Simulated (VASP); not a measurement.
Here is a VASP 6.6.1 calculation.

The input POSCAR:

```
MoSe2
1.0
    3.2797057190      0.0000000000      0.0000000000
   -1.6398528600      2.8403084700      0.0000000000
    0.0000000000      0.0000000000     39.4527428690
Se Mo
4 2
Direct
    0.3333333333      0.6666666667      0.3767339008
    0.3333333333      0.6666666667      0.4616312057
    0.6666666667      0.3333333333      0.5383687943
    0.6666666667      0.3333333333      0.6232660992
    0.6666666667      0.3333333333      0.4191875338
    0.3333333333      0.6666666667      0.5808124662
```

File INCAR.step1:

```
  PREC = Accurate
  ENCUT = 440
  ISMEAR = 0
  SIGMA = 0.02
  LREAL = F
  LASPH = T
  NELM = 120
  LDIPOL = T
  IDIPOL = 3
  DIPOL = 0.5 0.5 0.500
  NBANDS = 35
  GGA = PE
  ALGO = Normal
  EDIFF = 1E-5
  LWAVE = T
  LCHARG = F
  GGA_COMPAT = F
  NELMDL = -8
```

The input INCAR.step2:

```
  PREC = Accurate
  ENCUT = 440
  EDIFF = 1E-6
  ISMEAR = 0
  SIGMA = 0.02
  LREAL = F
  LASPH = T
  NELM = 120
  ALGO = Normal
  ISIF = 2
  LWAVE = F
  LCHARG = F
  LDIPOL = T
  IDIPOL = 3
  DIPOL = 0.5 0.5 0.500
  METAGGA = R2SCAN
  LMIXTAU = T
  NBANDS = 35
  ISTART = 1
  GGA_COMPAT = F
```

File KPOINTS:

```
regular mesh
0
Gamma
  12 12 1
```

Potentials or basis: VASP PAW PBE potentials, release 64 (Se, Mo_sv).

The run is started by

```sh
$ cat potpaw_PBE.64/Se/POTCAR potpaw_PBE.64/Mo_sv/POTCAR > POTCAR
$ cp INCAR.step1 INCAR
$ mpirun -np 1 vasp_std > vasp.out
$ cp INCAR.step2 INCAR
$ mpirun -np 1 vasp_std > vasp.out
```

Task: What does it give for the band gap on the k mesh?

Result: 1.25 eV (least direct gap 1.62 eV).

Task: Estimate the largest force.

Result: 0.249 eV/Å.

Forces on the atoms (eV/Å):
```
Se   0.000  0.000  0.105
Se   0.000  0.000 -0.249
Se   0.000  0.000  0.249
Se   0.000  0.000 -0.105
Mo   0.000  0.000 -0.074
Mo   0.000  0.000  0.074
```

Caveat: the PAW data sets were made with another functional, which shifts forces and pressure a little.

Timing: the r2SCAN single point behind this (6 atoms in its input) took 41 min (wall time) on one MPI rank of virtual AMD Turin. The host was shared with other jobs.
